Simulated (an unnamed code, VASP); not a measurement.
# K2Ge: VASP beside the unnamed code

```
CELL_PARAMETERS angstrom
-2.09880 2.09880 5.09151
2.09880 -2.09880 5.09151
2.09880 2.09880 -5.09151
ATOMIC_POSITIONS crystal
K 0.66515 0.66515 0.00000
K 0.33485 0.33485 0.00000
Ge 0.00000 0.00000 0.00000
```

Change from the starting cell: species swapped into the YAu2 type (I4/mmm, No. 139).

Alike in both runs: task relaxation of cell and atoms; functional PBE; k mesh 6 × 6 × 6; occupations gaussian, width 0.1 eV; no spin polarisation.

|  | VASP | unnamed code |
| --- | --- | --- |
| version | VASP 6.6.1 | unnamed code |
| potentials or method | VASP PAW PBE potentials, release 64 (K_sv, Ge_d), cutoff 600 eV | scalar-relativistic, plane waves, PAW |
| valence electrons in the cell | 32 | 32 |

|  | VASP | unnamed code | unnamed code less VASP |
| --- | --- | --- | --- |
| gap on the k mesh at the Fermi level, each at its own relaxed structure (eV) | none | none | - |
| relaxed volume (Å³/atom) | 39.46 | 39.29 | -0.170 |
| relaxed cell length with the largest relative difference (Å) | 7.616 | 7.498 | -0.1179 |

A gap of «none» marks a metal or a gap that the smearing closes.

Noted on VASP's run: the volume moved by over 15 %.

Run times:

|  | VASP | unnamed code |
| --- | --- | --- |
| wall time | not given | 50 s |
| run on | 1 core | 1 thread |
| processor | AMD EPYC 7R43 (Zen 3) | Arm Neoverse V1 |
| launch command | `mpirun -np 1 vasp_std > vasp.out` | `dft run input.yaml --threads 1 --pin off --max-ram 2560MiB --backend cpu --events-out ev --progress --plain --runs-dir out` |

Each time is that of a single run on a shared host, so it is rough. The unnamed code's time covers its whole relaxation, of 12 steps. The unnamed code was a development build.
